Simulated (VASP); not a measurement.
# Al3Ru4 (P-3m1) in VASP: single point with PBE

Aim: the single point of Al3Ru4 with PBE.

Program: VASP 6.6.1. These are calculated values, not measurements. Logs are shortened: lines on timing, memory, paths and dates and some standing lists are left out, and cuts for length are marked.

### 1 The cell of the first run

Symmetry: P-3m1, No. 164, trigonal system. The conventional cell has a = 2.830 Å, b = 2.830 Å, c = 14.195 Å, α = 90.00°, β = 90.00°, γ = 120.00°. Al (site symmetry 3m) has 6 Ru at 2.58 to 2.62 Å and 6 Al at 2.83 Å within 3.4 Å. Al (site symmetry -3m) has 6 Ru at 2.60 Å and 6 Al at 2.83 Å within 3.4 Å. Within 3.4 Å of Ru (site symmetry 3m) lie 6 Al at 2.58 to 2.60 Å and 6 Ru at 2.83 Å. Within 3.5 Å of Ru (site symmetry 3m) lie 3 Al at 2.62 Å and 9 Ru at 2.64 to 2.83 Å.

The cell was generated, and may not be a known phase.

### 2 Single point, PBE

INCAR

```
SYSTEM = Al3Ru4
PREC = Accurate
ENCUT = 500
EDIFF = 1E-6
ISMEAR = 0
SIGMA = 0.2
LREAL = .FALSE.
LASPH = .TRUE.
NELM = 120
ALGO = Normal
ISIF = 2
LWAVE = .FALSE.
LCHARG = .FALSE.
GGA = PE
NBANDS = 42
GGA_COMPAT = .FALSE.
```

KPOINTS

```
regular mesh
0
G
  6 6 2
  0 0 0
```

POSCAR

```
Al3Ru4
1.0
    2.8304041039      0.0000000000      0.0000000000
   -1.4152020519      2.4512018569      0.0000000000
    0.0000000000      0.0000000000     14.1950933485
Al Ru
3 4
Direct
    0.0000000000      0.0000000000      0.2170646785
    0.0000000000      0.0000000000      0.7829353215
    0.0000000000      0.0000000000      0.5000000000
    0.3333333333      0.6666666667      0.3575081564
    0.6666666667      0.3333333333      0.6424918436
    0.6666666667      0.3333333333      0.9270543971
    0.3333333333      0.6666666667      0.0729456029
```

Potentials or basis: VASP PAW PBE potentials, release 64 (Al, Ru_pv).

Launch:

```
> cat potpaw_PBE.64/Al/POTCAR potpaw_PBE.64/Ru_pv/POTCAR > POTCAR
> mpirun -np 1 vasp_std > vasp.out
```

OUTCAR:

```text
SYSTEM = Al3Ru4
   PREC = Accurate
   ENCUT = 500
   EDIFF = 1E-6
   ISMEAR = 0
   LREAL = .FALSE.
   LASPH = .TRUE.
   NELM = 120
   ISIF = 2
   GGA = PE

 ion  position               nearest neighbor table
   1  0.000  0.000  0.217-   4 2.58   4 2.58   4 2.58   7 2.62   7 2.62   7 2.62
   2  0.000  0.000  0.783-   5 2.58   5 2.58   5 2.58   6 2.62   6 2.62   6 2.62
   3  0.000  0.000  0.500-   4 2.60   5 2.60   4 2.60   5 2.60   5 2.60   4 2.60
   4  0.333  0.667  0.358-   1 2.58   1 2.58   1 2.58   3 2.60   3 2.60   3 2.60
   5  0.667  0.333  0.642-   2 2.58   2 2.58   2 2.58   3 2.60   3 2.60   3 2.60
   6  0.667  0.333  0.927-   2 2.62   2 2.62   2 2.62   7 2.64   7 2.64   7 2.64
   7  0.333  0.667  0.073-   1 2.62   1 2.62   1 2.62   6 2.64   6 2.64   6 2.64

  LATTYP: Found a hexagonal cell.
 ALAT       =     2.8304041039
 C/A-ratio  =     5.0152179079

  Lattice vectors:

 A1 = (   2.8304041039,   0.0000000000,   0.0000000000)
 A2 = (  -1.4152020519,   2.4512018569,   0.0000000000)
 A3 = (   0.0000000000,   0.0000000000,  14.1950933485)

Analysis of symmetry for initial positions (statically):
=====================================================================
 Subroutine PRICEL returns:
 Original cell was already a primitive cell.

 Routine SETGRP: Setting up the symmetry group for a
 hexagonal supercell.

 Subroutine GETGRP returns: Found 12 space group operations
 (whereof 12 operations were pure point group operations)
 out of a pool of 24 trial point group operations.

The static configuration has the point symmetry D_3d.

Analysis of symmetry for dynamics (positions and initial velocities):
=====================================================================
 Subroutine PRICEL returns:
 Original cell was already a primitive cell.

 Routine SETGRP: Setting up the symmetry group for a
 hexagonal supercell.

 Subroutine GETGRP returns: Found 12 space group operations
 (whereof 12 operations were pure point group operations)
 out of a pool of 24 trial point group operations.

The dynamic configuration has the point symmetry D_3d.

 Subroutine INISYM returns: Found 12 space group operations
 (whereof 12 operations are pure point group operations),
 and found     1 'primitive' translations

----------------------------------------------------------------------------------------

                                     Primitive cell

  volume of cell :      98.4840

  direct lattice vectors                    reciprocal lattice vectors
     2.830404104  0.000000000  0.000000000     0.353306441  0.203981569  0.000000000
    -1.415202052  2.451201857  0.000000000     0.000000000  0.407963137  0.000000000
     0.000000000  0.000000000 14.195093349     0.000000000  0.000000000  0.070446877

  length of vectors
     2.830404104  2.830404104 14.195093349     0.407963137  0.407963137  0.070446877

  position of ions in fractional coordinates (direct lattice)
     0.000000000  0.000000000  0.217064679
     0.000000000  0.000000000  0.782935321
     0.000000000  0.000000000  0.500000000
     0.333333333  0.666666667  0.357508156
     0.666666667  0.333333333  0.642491844
     0.666666667  0.333333333  0.927054397
     0.333333333  0.666666667  0.072945603

  ion indices of the primitive-cell ions
   primitive index   ion index
                 1           1
                 2           2
                 3           3
                 4           4
                 5           5
                 6           6
                 7           7

----------------------------------------------------------------------------------------

 KPOINTS: regular mesh

Automatic generation of k-mesh.
 Grid dimensions read from file:
 generate k-points for:    6    6    2

 Generating k-lattice:

  Cartesian coordinates                     Fractional coordinates (reciprocal lattice)
     0.058884407  0.033996928  0.000000000     0.166666667 -0.000000000  0.000000000
     0.000000000  0.067993856  0.000000000     0.000000000  0.166666667  0.000000000
     0.000000000  0.000000000  0.035223439     0.000000000  0.000000000  0.500000000

  Length of vectors
     0.067993856  0.067993856  0.035223439

  Shift w.r.t. Gamma in fractional coordinates (k-lattice)
     0.000000000  0.000000000  0.000000000

 Subroutine IBZKPT returns following result:
 ===========================================

 Found     14 irreducible k-points:

 Following reciprocal coordinates:
            Coordinates               Weight
  0.000000  0.000000  0.000000      1.000000
  0.166667  0.000000  0.000000      6.000000
  0.333333 -0.000000  0.000000      6.000000
  0.500000 -0.000000  0.000000      3.000000
  0.166667  0.166667  0.000000      6.000000
  0.333333  0.166667  0.000000     12.000000
  0.333333  0.333333  0.000000      2.000000
  0.000000  0.000000  0.500000      1.000000
  0.166667  0.000000  0.500000      6.000000
  0.333333 -0.000000  0.500000      6.000000
  0.500000 -0.000000  0.500000      3.000000
  0.166667  0.166667  0.500000      6.000000
  0.333333  0.166667  0.500000     12.000000
  0.333333  0.333333  0.500000      2.000000
   k-points           NKPTS =     14   k-points in BZ     NKDIM =     14   number of bands    NBANDS=     42
   number of dos      NEDOS =    301   number of ions     NIONS =      7
   total plane-waves  NPLWV =  62208
   dimension x,y,z NGX =    24 NGY =   24 NGZ =  108
   dimension x,y,z NGXF=    48 NGYF=   48 NGZF=  216
   ions per type =               3   4
   NGX,Y,Z   is equivalent  to a cutoff of  14.10, 14.10, 12.65 a.u.
   NGXF,Y,Z  is equivalent  to a cutoff of  28.19, 28.19, 25.30 a.u.
 SYSTEM =  Al3Ru4
   PREC   = accura    normal or accurate (medium, high low for compatibility)
   ISTART =      0    job   : 0-new  1-cont  2-samecut
   ICHARG =      2    charge: 1-file 2-atom 10-const
   ISPIN  =      1    spin polarized calculation?
   LNONCOLLINEAR =      F non collinear calculations
   LSORBIT =      F    spin-orbit coupling
   LASPH  =      T    aspherical Exc in radial PAW
   ENCUT  =  500.0 eV  36.75 Ry    6.06 a.u.   5.16  5.16 25.88*2*pi/ulx,y,z
   NELM   =    120;   NELMIN=  2; NELMDL= -5     # of ELM steps
   EDIFF  = 0.1E-05   stopping-criterion for ELM
   LREAL  =      F    real-space projection
   EDIFFG = 0.1E-04   stopping-criterion for IOM
   NSW    =      0    number of steps for IOM
   IBRION =     -1    ionic relax: 0-MD 1-quasi-New 2-CG
   NFREE  =      0    steps in history (QN), initial steepest desc. (CG)
   ISIF   =      2    stress and relaxation
   ISYM   =      2    0-nonsym 1-usesym 2-fastsym
   POTIM  = 0.5000    time-step for ionic-motion
   TEBEG  =    0.0;   TEEND  =   0.0 temperature during run
   PSTRESS=    0.0 pullay stress
   NELECT =      65.0000    total number of electrons
   NUPDOWN=      -1.0000    fix difference up-down
   EMIN   =  10.00;   EMAX   =-10.00  energy-range for DOS
   EFERMI =   0.00;   METHOD = LEGACY
   ISMEAR =     0;   SIGMA  =   0.20  broadening in eV -4-tet -1-fermi 0-gaus
   EFERMI_NEDOS =   21; number of points for ismear=-14 and -15
   IALGO  =     38    algorithm
   IMIX   =      4    mixing-type and parameters
     AMIX     =   0.40;   BMIX     =  1.00
     AMIX_MAG =   1.60;   BMIX_MAG =  1.00
  volume/ion in A,a.u.               =      14.07        94.94
  Fermi-wavevector in a.u.,A,eV,Ry     =   1.425358  2.693536 27.642223  2.031646
  Thomas-Fermi vector in A             =   2.545751
   LORBIT       =      0    0 simple, 1 ext, 2 COOP (PROOUT), +10 PAW based schemes
   GGA     = PE    functional components
   LHFCALC =     F    Hartree Fock is set to
   AEXX    =    0.0000 exact exchange contribution
   IVDW    =     0    specifies the selected vdW correction
   LEPSILON=     F    determine dielectric tensor
   LRPA    =     F    only Hartree local field effects (RPA)
 non-spin polarized calculation
 Gauss-broadening in eV      SIGMA  =   0.20
  energy-cutoff  :      500.00
  volume of cell :       98.48
 maximum number of plane-waves:      2524
 NGX is ok and might be reduce to    24
   NGX = 11   NGY = 11   NGZ = 51

 number of electron      64.9999999 magnetization

 Free energy of the ion-electron system (eV)
  ---------------------------------------------------
  ext. energy  EPLUGINS =         0.00000000
  ---------------------------------------------------
  free energy    TOTEN  =       -50.48794568 eV

  energy without entropy =      -50.37935436  energy(sigma->0) =      -50.43365002

 E-fermi :  10.7664     XC(G=0): -12.5358

 val. band max:       10.7474518791   @ k =   0.3333   0.1667   0.5000
 cond. band min:      10.8480823044   @ k =   0.1667   0.0000   0.5000
 fundamental gap:      0.1006304253
 Fermi energy:        10.7664023298

 k-point     1 :       0.0000    0.0000    0.0000
  band No.  band energies     occupation
      1     -32.2685      2.00000
      2     -31.7767      2.00000
      3     -31.7767      2.00000
      4     -31.7145      2.00000
      5     -31.6717      2.00000
      6     -31.6717      2.00000
[... 34 lines left out ...]
     41      17.4735      0.00000
     42      19.7195      0.00000

 k-point     2 :       0.1667    0.0000    0.0000
  band No.  band energies     occupation
      1     -32.2363      2.00000
      2     -31.9336      2.00000
      3     -31.8146      2.00000
      4     -31.7794      2.00000
      5     -31.6914      2.00000
      6     -31.6900      2.00000
[... 34 lines left out ...]
     41      17.7477      0.00000
     42      19.0630      0.00000

 k-point     3 :       0.3333   -0.0000    0.0000
  band No.  band energies     occupation
      1     -32.2274      2.00000
      2     -32.1766      2.00000
      3     -31.9169      2.00000
      4     -31.8868      2.00000
      5     -31.8161      2.00000
      6     -31.8157      2.00000
[... 447 lines left out ...]
      4     -31.8881      2.00000
      5     -31.8736      2.00000
      6     -31.8732      2.00000
[... 34 lines left out ...]
     41      15.3042      0.00000
     42      15.7874      0.00000

 k-point    14 :       0.3333    0.3333    0.5000
  band No.  band energies     occupation
      1     -32.1799      2.00000
      2     -32.1799      2.00000
      3     -32.1603      2.00000
      4     -31.9544      2.00000
      5     -31.7938      2.00000
      6     -31.7932      2.00000
[... 34 lines left out ...]
     41      15.7596      0.00000
     42      16.1985      0.00000

------------------------ aborting loop because EDIFF is reached ----------------------------------------

  FORCE on cell =-STRESS in cart. coord.  units (eV):
  Direction    XX          YY          ZZ          XY          YZ          ZX
  --------------------------------------------------------------------------------------
  -------------------------------------------------------------------------------------
  Total       -0.0999862     -0.0999862     -0.0806509     -0.0000000      0.0000000      0.0000000
  in kB       -1.6266156     -1.6266156     -1.3120607     -0.0000000      0.0000000      0.0000000
  external PRESSURE =      -1.5217640 kB  Pullay stress =       0.0000000 kB

 VOLUME and BASIS-vectors are now :
 -----------------------------------------------------------------------------
  energy-cutoff  :      500.00
  volume of cell :       98.48
      direct lattice vectors                 reciprocal lattice vectors
     2.830404104  0.000000000  0.000000000     0.353306441  0.203981569  0.000000000
    -1.415202052  2.451201857  0.000000000     0.000000000  0.407963137  0.000000000
     0.000000000  0.000000000 14.195093349     0.000000000  0.000000000  0.070446877

 POSITION                                       TOTAL-FORCE (eV/Angst)
 -----------------------------------------------------------------------------------
      0.00000      0.00000      3.08125         0.000000      0.000000     -0.005686
      0.00000      0.00000     11.11384         0.000000     -0.000000      0.005686
      0.00000      0.00000      7.09755         0.000000      0.000000      0.000000
     -0.00000      1.63413      5.07486        -0.000000     -0.000000     -0.001498
      1.41520      0.81707      9.12023        -0.000000      0.000000      0.001498
      1.41520      0.81707     13.15962        -0.000000     -0.000000      0.016879
     -0.00000      1.63413      1.03547         0.000000      0.000000     -0.016879
 -----------------------------------------------------------------------------------
    total drift:                                0.000000      0.000000      0.000000

  FREE ENERGIE OF THE ION-ELECTRON SYSTEM (eV)
  ---------------------------------------------------
  free  energy   TOTEN  =       -50.4879456752 eV

  energy  without entropy=      -50.3793543565  energy(sigma->0) =      -50.43365002
```

Wall time 67 s (1 thread of Intel Xeon 8481C, shared host); peak memory 0.25 GiB.

Results:

```yaml
Free_energy: -50.4879 eV
Pressure: -0.2 GPa
Largest_force: 0.017 eV/Å
Band_gap_on_the_k_mesh: zero (an odd number of electrons rules out a gap without spin polarisation)
```

Forces in eV/Å, atoms in the order of the input:
```
Al   0.000  0.000 -0.006
Al   0.000  0.000  0.006
Al   0.000  0.000  0.000
Ru   0.000  0.000 -0.001
Ru   0.000  0.000  0.001
Ru   0.000  0.000  0.017
Ru   0.000  0.000 -0.017
```

Caveat: the k points lie up to 0.43 Å⁻¹ apart, too coarse for converged energies and pressures of a metal.

The gap in the log of VASP goes by the Fermi energy; the results here count the filled bands.